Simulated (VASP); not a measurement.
# As in VASP: single point with HSE06

Aim: the single point of As with HSE06.

Program: VASP 6.6.1. These are calculated values, not measurements. Logs are shortened: lines on timing, memory, paths and dates and some standing lists are left out, and cuts for length are marked.

**1. The cell of the first run**

The cell holds a slab with vacuum, 4 atoms: a = 4.807 Å, b = 3.779 Å, c = 28.270 Å, α = 90.00°, β = 90.00°, γ = 90.00°.

**2. Single point, HSE06 (uniaxial y strain +4.0%)**

POSCAR reads:

```
As
1.0
    4.8073445447      0.0000000000      0.0000000000
    0.0000000000      3.7792551810      0.0000000000
    0.0000000000      0.0000000000     28.2703730404
As
4
Direct
    0.0782060476      0.0000000000      0.3775280746
    0.4217939524      0.5000000000      0.3775280746
    0.5782060476      0.5000000000      0.2945536122
    0.9217939524      0.0000000000      0.2945536122
```

INCAR.step1 reads:

```
PREC = Accurate
ENCUT = 400
EDIFF = 1E-5
ISMEAR = 0
SIGMA = 0.01
LREAL = False
LASPH = True
NELM = 120
ALGO = Normal
ISIF = 2
LWAVE = True
LCHARG = False
LDIPOL = True
IDIPOL = 3
DIPOL = 0.5 0.5 0.336
GGA = PE
NBANDS = 18
GGA_COMPAT = False
NELMDL = -8
```

INCAR.step2 reads:

```
PREC = Accurate
ENCUT = 400
EDIFF = 1E-6
ISMEAR = 0
SIGMA = 0.01
LREAL = False
LASPH = True
NELM = 120
ALGO = Normal
ISIF = 2
LWAVE = False
LCHARG = False
LDIPOL = True
IDIPOL = 3
DIPOL = 0.5 0.5 0.336
GGA = PE
LHFCALC = True
HFSCREEN = 0.2079
PRECFOCK = Normal
ISTART = 1
NBANDS = 18
GGA_COMPAT = False
```

KPOINTS reads:

```
Automatic mesh
0
Gamma
  4 6 1
```

Potentials or basis: VASP PAW PBE potentials, release 64 (As).

On the command line:

```console
cat potpaw_PBE.64/As/POTCAR > POTCAR
cp INCAR.step1 INCAR
mpirun -np 1 vasp_std > vasp.out
cp INCAR.step2 INCAR
mpirun -np 1 vasp_std > vasp.out
```

OUTCAR:

```text
PREC = Accurate
   ENCUT = 400
   EDIFF = 1E-6
   ISMEAR = 0
   LREAL = False
   LASPH = True
   NELM = 120
   ISIF = 2
   GGA = PE
   LHFCALC = True
   HFSCREEN = 0.2079
   PRECFOCK = Normal
   ISTART = 1

 ion  position               nearest neighbor table
   1  0.078  0.000  0.378-   4 2.46   2 2.51   2 2.51
   2  0.422  0.500  0.378-   3 2.46   1 2.51   1 2.51
   3  0.578  0.500  0.295-   2 2.46   4 2.51   4 2.51
   4  0.922  0.000  0.295-   1 2.46   3 2.51   3 2.51

  LATTYP: Found a simple orthorhombic cell.
 ALAT       =     3.7792551810
 B/A-ratio  =     1.2720349155
 C/A-ratio  =     7.4804086219

  Lattice vectors:

 A1 = (   0.0000000000,  -3.7792551810,   0.0000000000)
 A2 = (   4.8073445447,   0.0000000000,   0.0000000000)
 A3 = (   0.0000000000,   0.0000000000,  28.2703730404)

Analysis of symmetry for initial positions (statically):
=====================================================================
 Subroutine PRICEL returns:
 Original cell was already a primitive cell.

 Routine SETGRP: Setting up the symmetry group for a
 simple orthorhombic supercell.

 Subroutine GETGRP returns: Found  8 space group operations
 (whereof  2 operations were pure point group operations)
 out of a pool of  8 trial point group operations.

The static configuration has the point symmetry C_1h.
 The point group associated with its full space group is D_2h.

Analysis of symmetry for dynamics (positions and initial velocities):
=====================================================================
 Subroutine PRICEL returns:
 Original cell was already a primitive cell.

 Routine SETGRP: Setting up the symmetry group for a
 simple orthorhombic supercell.

 Subroutine GETGRP returns: Found  8 space group operations
 (whereof  2 operations were pure point group operations)
 out of a pool of  8 trial point group operations.

The dynamic configuration has the point symmetry C_1h.
 The point group associated with its full space group is D_2h.

 Subroutine INISYM returns: Found  8 space group operations
 (whereof  2 operations are pure point group operations),
 and found     1 'primitive' translations

----------------------------------------------------------------------------------------

                                     Primitive cell

  volume of cell :     513.6213

  direct lattice vectors                    reciprocal lattice vectors
     4.807344545  0.000000000  0.000000000     0.208015047  0.000000000  0.000000000
     0.000000000  3.779255181  0.000000000     0.000000000  0.264602402  0.000000000
     0.000000000  0.000000000 28.270373040     0.000000000  0.000000000  0.035372720

  length of vectors
     4.807344545  3.779255181 28.270373040     0.208015047  0.264602402  0.035372720

  position of ions in fractional coordinates (direct lattice)
     0.078206048  0.000000000  0.377528075
     0.421793952  0.500000000  0.377528075
     0.578206048  0.500000000  0.294553612
     0.921793952  0.000000000  0.294553612

  ion indices of the primitive-cell ions
   primitive index   ion index
                 1           1
                 2           2
                 3           3
                 4           4

----------------------------------------------------------------------------------------

 KPOINTS: Automatic mesh

Automatic generation of k-mesh.
 Grid dimensions read from file:
 generate k-points for:    4    6    1

 Generating k-lattice:

  Cartesian coordinates                     Fractional coordinates (reciprocal lattice)
     0.052003762  0.000000000  0.000000000     0.250000000  0.000000000  0.000000000
     0.000000000  0.044100400  0.000000000     0.000000000  0.166666667  0.000000000
     0.000000000  0.000000000  0.035372720     0.000000000  0.000000000  1.000000000

  Length of vectors
     0.052003762  0.044100400  0.035372720

  Shift w.r.t. Gamma in fractional coordinates (k-lattice)
     0.000000000  0.000000000  0.000000000

 Subroutine IBZKPT returns following result:
 ===========================================

 Found     12 irreducible k-points:

 Following reciprocal coordinates:
            Coordinates               Weight
  0.000000  0.000000  0.000000      1.000000
  0.250000  0.000000  0.000000      2.000000
  0.500000  0.000000  0.000000      1.000000
  0.000000  0.166667  0.000000      2.000000
  0.250000  0.166667  0.000000      4.000000
  0.500000  0.166667  0.000000      2.000000
  0.000000  0.333333  0.000000      2.000000
  0.250000  0.333333  0.000000      4.000000
  0.500000  0.333333  0.000000      2.000000
  0.000000  0.500000  0.000000      1.000000
  0.250000  0.500000  0.000000      2.000000
  0.500000  0.500000  0.000000      1.000000
   k-points           NKPTS =     12   k-points in BZ     NKDIM =     24   number of bands    NBANDS=     18
   number of dos      NEDOS =    301   number of ions     NIONS =      4
   total plane-waves  NPLWV = 172032
   dimension x,y,z NGX =    32 NGY =   28 NGZ =  192
   dimension x,y,z NGXF=    64 NGYF=   56 NGZF=  384
   ions per type =               4
   NGX,Y,Z   is equivalent  to a cutoff of  11.07, 12.32, 11.29 a.u.
   NGXF,Y,Z  is equivalent  to a cutoff of  22.13, 24.63, 22.58 a.u.
 SYSTEM =  unknown system
   PREC   = accura    normal or accurate (medium, high low for compatibility)
   ISTART =      1    job   : 0-new  1-cont  2-samecut
   ICHARG =      0    charge: 1-file 2-atom 10-const
   ISPIN  =      1    spin polarized calculation?
   LNONCOLLINEAR =      F non collinear calculations
   LSORBIT =      F    spin-orbit coupling
   LASPH  =      T    aspherical Exc in radial PAW
   ENCUT  =  400.0 eV  29.40 Ry    5.42 a.u.   7.84  6.16 46.10*2*pi/ulx,y,z
   NELM   =    120;   NELMIN=  2; NELMDL=  0     # of ELM steps
   EDIFF  = 0.1E-05   stopping-criterion for ELM
   LREAL  =      F    real-space projection
   EDIFFG = 0.1E-04   stopping-criterion for IOM
   NSW    =      0    number of steps for IOM
   IBRION =     -1    ionic relax: 0-MD 1-quasi-New 2-CG
   NFREE  =      0    steps in history (QN), initial steepest desc. (CG)
   ISIF   =      2    stress and relaxation
   ISYM   =      3    0-nonsym 1-usesym 2-fastsym
   POTIM  = 0.5000    time-step for ionic-motion
   TEBEG  =    0.0;   TEEND  =   0.0 temperature during run
   PSTRESS=    0.0 pullay stress
   NELECT =      20.0000    total number of electrons
   NUPDOWN=      -1.0000    fix difference up-down
   EMIN   =  10.00;   EMAX   =-10.00  energy-range for DOS
   EFERMI =   0.00;   METHOD = LEGACY
   ISMEAR =     0;   SIGMA  =   0.01  broadening in eV -4-tet -1-fermi 0-gaus
   EFERMI_NEDOS =   21; number of points for ismear=-14 and -15
   IALGO  =     38    algorithm
   IMIX   =      1    mixing-type and parameters
     AMIX     =   0.40;   BMIX     =  1.00
     AMIX_MAG =   1.60;   BMIX_MAG =  1.00
  volume/ion in A,a.u.               =     128.41       866.52
  Fermi-wavevector in a.u.,A,eV,Ry     =   0.554886  1.048583  4.189214  0.307899
  Thomas-Fermi vector in A             =   1.588385
   LORBIT       =      0    0 simple, 1 ext, 2 COOP (PROOUT), +10 PAW based schemes
   GGA     = PE    functional components
   LHFCALC =     T    Hartree Fock is set to
   PRECFOCK=normal    Normal, Fast or Accurate (Low or Medium for compatibility)
   ENCUT4O =  -1.0   cutoff for four orbital integrals eV
   NKREDX  =     1    reduce k-point grid by
   NKREDY  =     1    reduce k-point grid by
   NKREDZ  =     1    reduce k-point grid by
   AEXX    =    0.2500 exact exchange contribution
   HFSCREEN=    0.2079 screening length (either q_TF or 0.3 A-1)
   HFSCREENC=   0.2079 screening length for correlation (either q_TF or 0.3 A-1)
   ENCUTFOCK=  -1.0 apply spherical cutoff to Coloumb kernel
   IVDW    =     0    specifies the selected vdW correction
   LEPSILON=     F    determine dielectric tensor
   LRPA    =     F    only Hartree local field effects (RPA)
 non-spin polarized calculation
 Gauss-broadening in eV      SIGMA  =   0.01
  energy-cutoff  :      400.00
  volume of cell :      513.62
 maximum number of plane-waves:      9396
 NGX is ok and might be reduce to    32

 number of electron      19.9999994 magnetization

 dipolmoment           0.000000      0.000000     -0.000001 electrons x Angstroem

 Free energy of the ion-electron system (eV)
  ---------------------------------------------------
  ext. energy  EPLUGINS =         0.00000000
  ---------------------------------------------------
  free energy    TOTEN  =       -22.25138811 eV

  energy without entropy =      -22.25138811  energy(sigma->0) =      -22.25138811

 E-fermi :  -3.5601     XC(G=0):  -1.8128

 val. band max:       -3.6230300357   @ k =   0.0000   0.0000   0.0000
 cond. band min:      -1.8338986584   @ k =   0.0000   0.0000   0.0000
 fundamental gap:      1.7891313772
 Fermi energy:        -3.5601188760

 k-point     1 :       0.0000    0.0000    0.0000
  band No.  band energies     occupation
      1     -18.8342      2.00000
      2     -16.4181      2.00000
      3     -13.7699      2.00000
      4     -10.1043      2.00000
      5      -8.4291      2.00000
      6      -7.3687      2.00000
[... 10 lines left out ...]
     17       1.7783      0.00000
     18       2.1892      0.00000

 k-point     2 :       0.2500    0.0000    0.0000
  band No.  band energies     occupation
      1     -18.5344      2.00000
      2     -16.7985      2.00000
      3     -13.6687      2.00000
      4     -11.3322      2.00000
      5      -7.5884      2.00000
      6      -6.4873      2.00000
[... 10 lines left out ...]
     17       1.9482      0.00000
     18       1.9966      0.00000
[... 190 lines left out ...]
 k-point    12 :       0.5000    0.5000    0.0000
  band No.  band energies     occupation
      1     -16.2995      2.00000
      2     -16.2995      2.00000
      3     -13.9385      2.00000
      4     -13.9385      2.00000
      5      -8.3046      2.00000
      6      -8.3046      2.00000
[... 10 lines left out ...]
     17       3.3285      0.00000
     18       3.3285      0.00000

------------------------ aborting loop because EDIFF is reached ----------------------------------------

 vacuum level on the upper side and lower side of the slab       (xc-potential included)         0.002         0.002

  FORCE on cell =-STRESS in cart. coord.  units (eV):
  Direction    XX          YY          ZZ          XY          YZ          ZX
  --------------------------------------------------------------------------------------
  -------------------------------------------------------------------------------------
  Total       -1.2716790     -3.4077833     -0.3588057      0.0000000      0.0000000     -0.0000000
  in kB       -3.9668435    -10.6301537     -1.1192494      0.0000000      0.0000000     -0.0000000
  external PRESSURE =      -5.2387489 kB  Pullay stress =       0.0000000 kB

 VOLUME and BASIS-vectors are now :
 -----------------------------------------------------------------------------
  energy-cutoff  :      400.00
  volume of cell :      513.62
      direct lattice vectors                 reciprocal lattice vectors
     4.807344545  0.000000000  0.000000000     0.208015047  0.000000000  0.000000000
     0.000000000  3.779255181  0.000000000     0.000000000  0.264602402  0.000000000
     0.000000000  0.000000000 28.270373040     0.000000000  0.000000000  0.035372720

 POSITION                                       TOTAL-FORCE (eV/Angst)
 -----------------------------------------------------------------------------------
      0.37596      0.00000     10.67286         0.013679      0.000000     -0.072186
      2.02771      1.88963     10.67286        -0.013679      0.000000     -0.072186
      2.77964      1.88963      8.32714         0.013679      0.000000      0.072186
      4.43138      0.00000      8.32714        -0.013679      0.000000      0.072186
 -----------------------------------------------------------------------------------
    total drift:                                0.000000     -0.000000      0.000004

  FREE ENERGIE OF THE ION-ELECTRON SYSTEM (eV)
  ---------------------------------------------------
  free  energy   TOTEN  =       -22.2513881145 eV

  energy  without entropy=      -22.2513881145  energy(sigma->0) =      -22.25138811

 vacuum level on the upper side and lower side of the slab         1.610         1.610
```

Run time: 69 min. Hardware: 1 thread of Intel Xeon 8259CL, shared host; peak memory 0.6 GiB.

Results:

```yaml
Free_energy: -22.2514 eV
Largest_force: 0.073 eV/Å
Band_gap_on_the_k_mesh: 1.79 eV
```

Forces on the atoms (eV/Å):
```
As   0.014  0.000 -0.072
As  -0.014  0.000 -0.072
As   0.014  0.000  0.072
As  -0.014  0.000  0.072
```

Levels at points of the mesh, in eV from the valence-band top:
| k point | band 7 | band 8 | band 9 | band 10 | band 11 | band 12 | band 13 | band 14 |
| --- | --- | --- | --- | --- | --- | --- | --- | --- |
| (0.00, 0.00, 0.00) | -3.15 | -1.40 | -1.21 | 0.00 | 1.79 | 2.39 | 2.81 | 3.79 |
| (0.50, 0.00, 0.00) | -2.17 | -2.17 | -0.81 | -0.81 | 1.90 | 1.90 | 3.80 | 3.80 |
| (0.00, 0.50, 0.00) | -2.39 | -2.39 | -1.79 | -1.79 | 2.06 | 2.06 | 2.81 | 2.81 |
| (0.50, 0.50, 0.00) | -4.05 | -4.05 | -1.22 | -1.22 | 3.38 | 3.38 | 5.04 | 5.04 |

Caveat: the cell differs from its parent crystal (uniaxial y strain +4.0%); the PAW data sets were made with another functional, which shifts forces and pressure a little.
